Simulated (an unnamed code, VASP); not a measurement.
One calculation of LaS3, two programs

INCAR

```
SYSTEM = LaS3
  PREC = Accurate
  ENCUT = 600
  EDIFF = 1E-6
  ISMEAR = 0
  SIGMA = 0.1
  LREAL = .FALSE.
  LASPH = .TRUE.
  NELM = 60
  ALGO = Normal
  ISIF = 3
  LWAVE = .FALSE.
  LCHARG = .FALSE.
  GGA = PE
  IBRION = 2
  NSW = 90
  EDIFFG = -0.04
```

The input KPOINTS:

```
Automatic mesh
0
G
  6 6 4
  0 0 0
```

File POSCAR:

```
LaS3
1.0
    4.3982475900      0.0000000000      0.0000000000
   -2.1991237900      3.8089941400      0.0000000000
    0.0000000000      0.0000000000      6.7832188900
La S
1 3
Direct
    0.0000000000      0.0000000000      0.5000000000
    0.3333333300      0.6666666700      0.0000000000
    0.6666666700      0.3333333300      0.0000000000
    0.0000000000      0.0000000000      0.0000000000
```

Input for the unnamed code:

```yaml
crystal:
  lattice:
    - [4.39824759, 0.0, 0.0]
    - [-2.19912379, 3.80899414, 0.0]
    - [0.0, 0.0, 6.78321889]
  atoms:
    - { symbol: La, position: [0.0, 0.0, 0.5] }
    - { symbol: S, position: [0.33333333, 0.66666667, 0.0] }
    - { symbol: S, position: [0.66666667, 0.33333333, 0.0] }
    - { symbol: S, position: [0.0, 0.0, 0.0] }
basis:
  ecutwfc: 420
kpoints:
  mp_grid: { grid: [6, 6, 4] }
hamiltonian:
  xc: pbe
scf:
  occupations: { method: gaussian, width: 0.1 }
  lower_state_search: "off"
output:
  forces: true
  stress: true
  eigenvalues: true
relax:
  adjacent_minimum: "off"
  f_tol: 0.04
  max_steps: 70
  cell: { stress_tol: 0.4 }
```

Alike in both runs: task relaxation of cell and atoms; functional PBE; k mesh 6 × 6 × 4; occupations gaussian, width 0.1 eV; no spin polarisation.

```csv
,VASP,unnamed code
version,VASP 6.6.1,unnamed code
potentials or method,"VASP PAW PBE potentials, release 64 (La, S)","scalar-relativistic, plane waves, PAW"
plane-wave cutoff (eV),600,420
valence electrons in the cell,29,29
```

VASP gave:

- gap on the k mesh at the Fermi level, each at its own relaxed structure (eV): none
- relaxed volume (Å³/atom): 27.67
- relaxed length of the cell vector where the two differ most in proportion (Å): 4.978

Question: What did the unnamed code give for the same quantities?

Answer: gap on the k mesh at the Fermi level, each at its own relaxed structure (eV): none; relaxed volume (Å³/atom): 27.56; relaxed length of the cell vector where the two differ most in proportion (Å): 4.969.

A gap of «none» marks a metal or a gap that the smearing closes.

Neither program's run includes spin-orbit coupling.

Cost of the runs:

- unnamed code: 22 s of wall time on 1 thread of an Intel Xeon 6975P-C (Granite Rapids), started by `dft run input.yaml --threads 1 --pin off --max-ram 2560MiB --backend cpu --events-out ev --progress --plain --runs-dir out`.

Each time is that of a single run on a shared host, so it is rough. The unnamed code's time covers its whole relaxation, of 11 steps. The unnamed code was a development build. These times show the scale of the cost.
